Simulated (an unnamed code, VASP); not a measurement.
One calculation of PbSe, two programs

```
CELL_PARAMETERS angstrom
0.00000 12.00080 3.12544
3.11815 0.00000 3.12544
3.11815 12.00080 0.00000
ATOMIC_POSITIONS crystal
Pb 0.19073 0.80527 0.19473
Pb 0.80527 0.19073 0.80927
Se 0.67442 0.29558 0.70442
Se 0.29558 0.67442 0.32558
```

Alike in both runs: task single point; functional LDA; k mesh 6 × 6 × 6; occupations gaussian, width 0.05 eV; no spin polarisation.

```csv
,VASP,unnamed code
version,VASP 6.6.1,unnamed code
potentials or method,"VASP PAW LDA potentials, release 64 (Pb_d, Se)","scalar-relativistic, plane waves, PAW"
plane-wave cutoff (eV),500,420
valence electrons in the cell,40,60
```

|  | VASP | unnamed code | unnamed code less VASP |
| --- | --- | --- | --- |
| gap on the k mesh at the Fermi level (eV) | 1.59 | 1.59 | +0.006 |
| least direct gap on the mesh (eV) | 1.59 | 1.59 | +0.006 |
| pressure (GPa) | -1.8 | -1.9 | -0.04 |
| traceless stress, the component that is largest in VASP (GPa) | 0.56 | 0.56 | -0.005 |
| rms of the force components (eV/Å) | 0.189 | 0.199 | +0.0102 |

LDA's correlation is that of Perdew and Zunger in VASP and of Perdew and Wang (1992) in the unnamed code. Atom by atom the forces differ by 0.011 eV/Å (rms over components). VASP's potentials hold 40 valence electrons a cell and the unnamed code's 60, so a difference there can come from the potentials and not from the codes.

Neither program's run includes spin-orbit coupling.

Cost of the runs:

|  | VASP | unnamed code |
| --- | --- | --- |
| wall time | not given | 31 s |
| run on | 1 core | 1 thread |
| processor | virtual AMD Turin | not recorded |
| launch command | `mpirun -np 1 vasp_std > vasp.out` | `dft run input.yaml --threads 1 --pin off --max-ram 1228MiB --backend cpu --events-out ev --progress --plain --runs-dir out` |

Each run was timed once on a host shared with other jobs, which can slow it. A run may also have computed things that aren't shown. The unnamed code was a development build.
